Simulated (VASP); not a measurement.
# Mg64O64F (a cell with a defect) in VASP: single point with PBE

Aim: the single point of Mg64O64F (a cell with a defect) with PBE.

Program: VASP 6.6.1. These are calculated values, not measurements. Logs are shortened: lines on timing, memory, paths and dates and some standing lists are left out, and cuts for length are marked.

**1. The cell of the first run**

The cell holds a defect, 129 atoms: a = 12.033 Å, b = 12.033 Å, c = 12.033 Å, α = 60.00°, β = 60.00°, γ = 60.00°.

**2. Single point, PBE**

Input file INCAR:

```
PREC = Accurate
ENCUT = 520
EDIFF = 1E-6
ISMEAR = -1
SIGMA = 0.01
LREAL = Auto
LASPH = True
NELM = 120
ALGO = Normal
ISIF = 2
LWAVE = False
LCHARG = False
GGA = PE
NELECT = 520.0
NBANDS = 330
GGA_COMPAT = False
ISYM = -1
```

Input file KPOINTS:

```
explicit points
1
Reciprocal
  0.25000000   0.25000000   0.25000000 1
```

Input file POSCAR:

```
Mg64O64F
1.0
    0.0000000000      8.5087624600      8.5087624600
    8.5087624600      0.0000000000      8.5087624600
    8.5087624600      8.5087624600      0.0000000000
Mg O F
64 64 1
Direct
    0.0006086000      0.0035459400     -0.0007704200
    0.0005884300      0.0036540000      0.2464098600
   -0.0003018200      0.0023355300      0.4969235400
   -0.0002986200      0.0025319600      0.7510435700
    0.0023316500      0.2553910200     -0.0039264100
    0.0010959900      0.2524148400      0.2477210500
[... 121 lines left out ...]
    0.8692938400      0.8811264300      0.8774416400
    0.1255361200      0.6248294800      0.7479782100
```

Potentials or basis: VASP PAW PBE potentials, release 64 (Mg, O, F).

Run with:

```console
> cat potpaw_PBE.64/Mg/POTCAR potpaw_PBE.64/O/POTCAR potpaw_PBE.64/F/POTCAR > POTCAR
> mpirun -np 1 vasp_std > vasp.out
```

OUTCAR:

```text
PREC = Accurate
   ENCUT = 520
   EDIFF = 1E-6
   ISMEAR = -1
   LREAL = Auto
   LASPH = True
   NELM = 120
   ISIF = 2
   GGA = PE
   NELECT = 520.0
   ISYM = -1

 ion  position               nearest neighbor table
   1  0.001  0.004  0.999-  80 2.09  68 2.11  77 2.11 113 2.11 116 2.13 125 2.16  13 2.95   2 2.97
                            17 2.99  53 2.99  20 2.99   4 3.00   8 3.01  50 3.02   5 3.02  29 3.03
   2  0.001  0.004  0.246-  78 2.09  65 2.11 113 2.11  77 2.11 114 2.13 126 2.16  15 2.95   1 2.97
                            17 2.98  54 2.99  18 2.99   3 3.00   6 3.00  50 3.02   5 3.02  30 3.03
   3  1.000  0.002  0.497-  66 2.10  78 2.11  79 2.12 114 2.12 127 2.14 115 2.15  16 2.91  18 2.98
                            19 2.99  55 2.99   2 3.00   6 3.00   7 3.00  51 3.02  31 3.03  15 3.05
   4  1.000  0.003  0.751-  67 2.10  80 2.12 116 2.12  79 2.12 128 2.14 115 2.14  16 2.90  20 2.98
                            19 2.99  56 2.99   1 3.00   7 3.00   8 3.00  49 3.02  32 3.03  52 3.05
   5  0.002  0.255  0.996-  72 2.10 120 2.11 117 2.11  68 2.14  65 2.14 113 2.17  57 2.97  24 2.98
                            21 2.99   8 3.00   6 3.00  53 3.02  54 3.02   2 3.02   1 3.02  17 3.03
   6  0.001  0.252  0.248-  69 2.08 117 2.12 118 2.13  65 2.13 114 2.14  66 2.14  21 2.97  22 2.99
                            58 2.99  54 3.00   5 3.00   3 3.00   2 3.00  10 3.01  55 3.01   7 3.02
   7  0.000  0.250  0.500-  70 2.10 119 2.13  67 2.13 118 2.13  66 2.13 115 2.13  23 2.98  22 2.99
                            56 3.00  55 3.00   4 3.00   3 3.00  59 3.01   8 3.01   6 3.02  10 3.02
   8  0.001  0.253  0.749-  71 2.08 120 2.12 119 2.13  68 2.13 116 2.14  67 2.14  24 2.98  60 2.99
                            23 2.99   5 3.00  53 3.00   4 3.00   1 3.01  11 3.01  56 3.01   7 3.01
   9  0.011  0.511  0.992-  76 2.03  69 2.18 121 2.18 124 2.19  72 2.19 117 2.26 129 2.49  25 2.97
[... 174 lines left out ...]
 128  0.869  0.881  0.877-  16 1.99  49 2.08  52 2.14   4 2.14  61 2.14  13 2.21
 129  0.126  0.625  0.748-  28 1.80  16 1.80  12 2.45  31 2.45   9 2.49  32 2.49

IMPORTANT INFORMATION: All symmetrisations will be switched off!
NOSYMM: (Re-)initialisation of all symmetry stuff for point group C_1.

----------------------------------------------------------------------------------------

                                     Primitive cell

  volume of cell :    1232.0524

  direct lattice vectors                    reciprocal lattice vectors
     0.000000000  8.508762460  8.508762460    -0.058762952  0.058762952  0.058762952
     8.508762460  0.000000000  8.508762460     0.058762952 -0.058762952  0.058762952
     8.508762460  8.508762460  0.000000000     0.058762952  0.058762952 -0.058762952

  length of vectors
    12.033207270 12.033207270 12.033207270     0.101780418  0.101780418  0.101780418

  position of ions in fractional coordinates (direct lattice)
     0.000608600  0.003545940  0.999229580
     0.000588430  0.003654000  0.246409860
     0.999698180  0.002335530  0.496923540
[... 234 lines left out ...]
   EFERMI =   0.00;   METHOD = LEGACY
   ISMEAR =    -1;   SIGMA  =   0.01  broadening in eV -4-tet -1-fermi 0-gaus
   EFERMI_NEDOS =   21; number of points for ismear=-14 and -15
   IALGO  =     38    algorithm
   IMIX   =      4    mixing-type and parameters
     AMIX     =   0.40;   BMIX     =  1.00
     AMIX_MAG =   1.60;   BMIX_MAG =  1.00
  volume/ion in A,a.u.               =       9.55        64.45
  Fermi-wavevector in a.u.,A,eV,Ry     =   1.228003  2.320590 20.517479  1.507992
  Thomas-Fermi vector in A             =   2.362945
   LORBIT       =      0    0 simple, 1 ext, 2 COOP (PROOUT), +10 PAW based schemes
   GGA     = PE    functional components
   LHFCALC =     F    Hartree Fock is set to
   AEXX    =    0.0000 exact exchange contribution
   IVDW    =     0    specifies the selected vdW correction
   LEPSILON=     F    determine dielectric tensor
   LRPA    =     F    only Hartree local field effects (RPA)
 non-spin polarized calculation
  energy-cutoff  :      520.00
  volume of cell :     1232.05
 maximum number of plane-waves:     33196
 NGX is ok and might be reduce to    90

 number of electron     519.9999986 magnetization

 Free energy of the ion-electron system (eV)
  ---------------------------------------------------
  ext. energy  EPLUGINS =         0.00000000
  ---------------------------------------------------
  free energy    TOTEN  =      -756.62213824 eV

  energy without entropy =     -756.62213824  energy(sigma->0) =     -756.62213824

 E-fermi :   5.3224     XC(G=0): -10.9745

 val. band max:        5.0761223668   @ k =   0.2500   0.2500   0.2500
 cond. band min:       7.7386141617   @ k =   0.2500   0.2500   0.2500
 fundamental gap:      2.6624917950
 Fermi energy:         5.3224329729

 k-point     1 :       0.2500    0.2500    0.2500
  band No.  band energies     occupation
      1     -18.8574      2.00000
      2     -14.1176      2.00000
      3     -13.8395      2.00000
      4     -13.7024      2.00000
      5     -13.6644      2.00000
      6     -13.6407      2.00000
[... 264 lines left out ...]
    271      10.3478      0.00000
    272      10.3583      0.00000
 [bands above 272 left out]

------------------------ aborting loop because EDIFF is reached ----------------------------------------

  FORCE on cell =-STRESS in cart. coord.  units (eV):
  Direction    XX          YY          ZZ          XY          YZ          ZX
  --------------------------------------------------------------------------------------
  -------------------------------------------------------------------------------------
  Total       29.0988842     29.2110890      7.1811001      5.1780961     -0.6330793     -0.6319255
  in kB       37.8405748     37.9864874      9.3383978      6.7336648     -0.8232647     -0.8217643
  external PRESSURE =      28.3884867 kB  Pullay stress =       0.0000000 kB

 VOLUME and BASIS-vectors are now :
 -----------------------------------------------------------------------------
  energy-cutoff  :      520.00
  volume of cell :     1232.05
      direct lattice vectors                 reciprocal lattice vectors
     0.000000000  8.508762460  8.508762460    -0.058762952  0.058762952  0.058762952
     8.508762460  0.000000000  8.508762460     0.058762952 -0.058762952  0.058762952
     8.508762460  8.508762460  0.000000000     0.058762952  0.058762952 -0.058762952

 POSITION                                       TOTAL-FORCE (eV/Angst)
 -----------------------------------------------------------------------------------
      8.53238      8.50739      0.03535        -0.004670      0.003676      0.005619
      2.12773      2.10165      0.03610        -0.003108      0.005134      0.002639
      4.24808     12.73440      8.52607        -0.003741      0.000353      0.000490
      6.41200     14.89667      8.52777        -0.003209      0.003597      0.002575
     10.64842      8.49519      2.19290        -0.001598      0.001771      0.005062
      4.25554      2.11713      2.15706         0.000448      0.000820      0.004263
[... 121 lines left out ...]
     14.96324     14.86256     14.89391         0.012961      0.000884      0.003976
     11.68089      7.43253      6.38468         0.021076      0.007795      0.001123
 -----------------------------------------------------------------------------------
    total drift:                               -0.001414     -0.000149      0.022672

  FREE ENERGIE OF THE ION-ELECTRON SYSTEM (eV)
  ---------------------------------------------------
  free  energy   TOTEN  =      -756.6221382362 eV

  energy  without entropy=     -756.6221382362  energy(sigma->0) =     -756.62213824
```

stdout:

```text
POSCAR found type information on POSCAR MgO F
 POSCAR found :  3 types and     129 ions
 scaLAPACK will be used
 LDA part: xc-table for (Slater+PW92), standard interpolation
 POSCAR, INCAR and KPOINTS ok, starting setup
 FFT: planning ... GRIDC
 FFT: planning ... GRID_SOFT
 FFT: planning ... GRID
 WAVECAR not read
 entering main loop
 the old and the new charge density differ
 old charge density:   519.00000 new  520.00000
    0.585E+01
```

It took 18 min on 1 thread of Intel Xeon 6975P-C (Granite Rapids), shared host; peak memory 1.4 GiB.

What came out:

| Quantity | Value |
| --- | --- |
| Free energy | -756.6221 eV |
| Largest force | 0.034 eV/Å |

Forces on the atoms (eV/Å):
```
Mg  -0.005  0.004  0.006
Mg  -0.003  0.005  0.003
Mg  -0.004  0.000  0.000
Mg  -0.003  0.004  0.003
Mg  -0.002  0.002  0.005
Mg   0.000  0.001  0.004
Mg  -0.001  0.000 -0.001
Mg  -0.001 -0.001  0.002
Mg  -0.002 -0.001  0.009
Mg  -0.004 -0.002  0.007
Mg  -0.002  0.000  0.006
Mg   0.001  0.000  0.002
Mg  -0.008  0.002 -0.001
Mg  -0.005  0.006  0.000
Mg  -0.007 -0.003  0.000
Mg  -0.016  0.002  0.000
Mg  -0.001 -0.001 -0.001
Mg   0.001  0.000 -0.001
Mg   0.001 -0.004 -0.005
Mg   0.002  0.000 -0.002
Mg   0.003 -0.005  0.002
Mg   0.004 -0.006 -0.008
Mg   0.004 -0.002 -0.005
Mg   0.001 -0.002 -0.001
Mg  -0.002 -0.004 -0.001
Mg   0.005 -0.006  0.000
Mg  -0.007 -0.007  0.000
Mg   0.006 -0.028 -0.001
Mg  -0.005 -0.004 -0.008
Mg  -0.001  0.000 -0.003
Mg  -0.001 -0.001  0.000
Mg  -0.003 -0.002 -0.011
Mg  -0.002 -0.003  0.000
Mg  -0.003 -0.003 -0.004
Mg   0.003  0.003 -0.003
Mg   0.001  0.001  0.003
Mg  -0.005 -0.003  0.000
Mg   0.004 -0.001 -0.001
Mg   0.004  0.004 -0.001
Mg  -0.001 -0.002 -0.001
Mg   0.003 -0.006  0.006
Mg   0.006 -0.004  0.005
Mg   0.000 -0.005 -0.001
Mg   0.005 -0.003 -0.001
Mg  -0.001  0.000 -0.001
Mg  -0.001  0.001 -0.003
Mg  -0.003  0.001 -0.005
Mg   0.001  0.002 -0.004
Mg  -0.002 -0.005  0.000
Mg   0.000  0.004 -0.001
Mg   0.003  0.004 -0.001
Mg   0.002 -0.005 -0.001
Mg  -0.003 -0.003  0.003
Mg   0.003  0.003  0.002
Mg   0.002  0.002 -0.002
Mg  -0.002 -0.002 -0.002
Mg   0.002 -0.002  0.005
Mg   0.000  0.000  0.003
Mg   0.000 -0.001 -0.001
Mg  -0.001 -0.001  0.001
Mg  -0.005  0.002 -0.002
Mg  -0.005  0.004 -0.008
Mg  -0.001  0.004 -0.002
Mg  -0.001  0.001 -0.002
O   -0.005 -0.003  0.002
O    0.001  0.002 -0.002
O   -0.003  0.001 -0.001
O    0.002  0.002  0.003
O    0.000  0.006  0.005
O   -0.005  0.006  0.004
O    0.000 -0.004  0.008
O    0.000 -0.002 -0.005
O   -0.006 -0.006  0.002
O    0.016  0.018  0.001
O    0.016  0.029 -0.007
O   -0.011 -0.008  0.010
O    0.005 -0.002  0.002
O    0.004 -0.001 -0.007
O    0.000 -0.002  0.004
O    0.004  0.001 -0.003
O    0.006 -0.001  0.003
O    0.001 -0.001  0.000
O   -0.002 -0.002  0.003
O    0.003 -0.001 -0.006
O   -0.005  0.000 -0.001
O    0.004  0.003 -0.001
O   -0.011  0.003  0.003
O    0.000  0.016  0.004
O   -0.002  0.005 -0.001
O   -0.005  0.004 -0.007
O   -0.005  0.000  0.005
O    0.002  0.005 -0.003
O    0.002 -0.002 -0.005
O    0.004  0.003  0.001
O   -0.001 -0.001 -0.004
O    0.004  0.001  0.002
O    0.000  0.000 -0.001
O   -0.001 -0.002  0.005
O   -0.006 -0.006  0.000
O    0.005  0.006  0.004
O    0.000  0.004 -0.002
O   -0.001 -0.001 -0.002
O    0.002  0.002  0.005
O   -0.002  0.000 -0.002
O   -0.004 -0.003  0.001
O    0.001  0.003 -0.002
O   -0.001 -0.002 -0.001
O   -0.001  0.002  0.003
O   -0.001  0.006  0.003
O   -0.001  0.000  0.000
O   -0.002 -0.002  0.003
O   -0.001  0.002 -0.003
O    0.004  0.000 -0.002
O   -0.001 -0.002 -0.002
O    0.003  0.001  0.001
O    0.000 -0.002 -0.004
O   -0.001 -0.002 -0.004
O    0.002 -0.001 -0.003
O    0.000 -0.003 -0.001
O    0.001  0.000  0.002
O    0.004 -0.001  0.006
O    0.006 -0.005 -0.001
O   -0.004  0.003  0.006
O    0.000  0.001 -0.005
O    0.000 -0.007 -0.002
O    0.003  0.000  0.000
O    0.000 -0.006  0.003
O    0.013  0.001  0.004
F    0.021  0.008  0.001
```

Levels at points of the mesh, in eV from the Fermi level:
```
           k point  band 258  band 259  band 260  band 261  band 262  band 263
(0.25, 0.25, 0.25)     -2.06     -1.39     -0.25      2.42      3.83      4.40
```

Caveat: the cell carries a net charge on a neutralising background, which shifts energy and pressure; the cell is charged against a uniform background, so pressure and absolute levels hang on convention.
